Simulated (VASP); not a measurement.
Wanted: the native input for a VASP 6.6.1 run.

```yaml
Task: single point
Functional: PBE
Potentials_or_basis: VASP PAW PBE potentials, release 64 (Mo_sv, S, Se)
Cutoff: 400 eV
k_mesh: 12 × 12 × 1
Occupations: gaussian, width 0.05 eV
Spin: no spin polarisation
Dipole_correction: yes
Further_INCAR_settings: ALGO = Normal; EDIFF = 1e-06; NBANDS = 20; NELMDL = -8
```

The structure of MoSeS lies in POSCAR:

```
MoSeS
1.0
    3.4394182400      0.0000000000      0.0000000000
   -1.7197091200      2.9786235700      0.0000000000
    0.0000000000      0.0000000000     26.4580016000
Mo S Se
1 1 1
Direct
    0.0000000000      0.0000000000      0.5000000000
    0.3333333333      0.6666666667      0.5610212526
    0.3333333333      0.6666666667      0.4389787474
```

One way to write it, as run:

INCAR

```
  PREC = Accurate
  ENCUT = 400
  EDIFF = 1E-6
  ISMEAR = 0
  SIGMA = 0.05
  LREAL = False
  LASPH = True
  NELM = 120
  ALGO = Normal
  ISIF = 2
  LWAVE = False
  LCHARG = False
  LDIPOL = True
  IDIPOL = 3
  DIPOL = 0.5 0.5 0.500
  GGA = PE
  NBANDS = 20
  GGA_COMPAT = False
  NELMDL = -8
```

KPOINTS

```
regular mesh
0
Gamma
  12 12 1
```

Potentials or basis: VASP PAW PBE potentials, release 64 (Mo_sv, S, Se).

Command:

```sh
$ cat potpaw_PBE.64/Mo_sv/POTCAR potpaw_PBE.64/S/POTCAR potpaw_PBE.64/Se/POTCAR > POTCAR
$ mpirun -np 1 vasp_std > vasp.out
```

It gave:

* Largest force: 1.910 eV/Å
* Band gap on the k mesh: 0.88 eV (least direct gap 1.14 eV)

Run time: 92 s on 1 thread of Intel Xeon 8481C, on a shared host, peak memory 0.34 GiB.
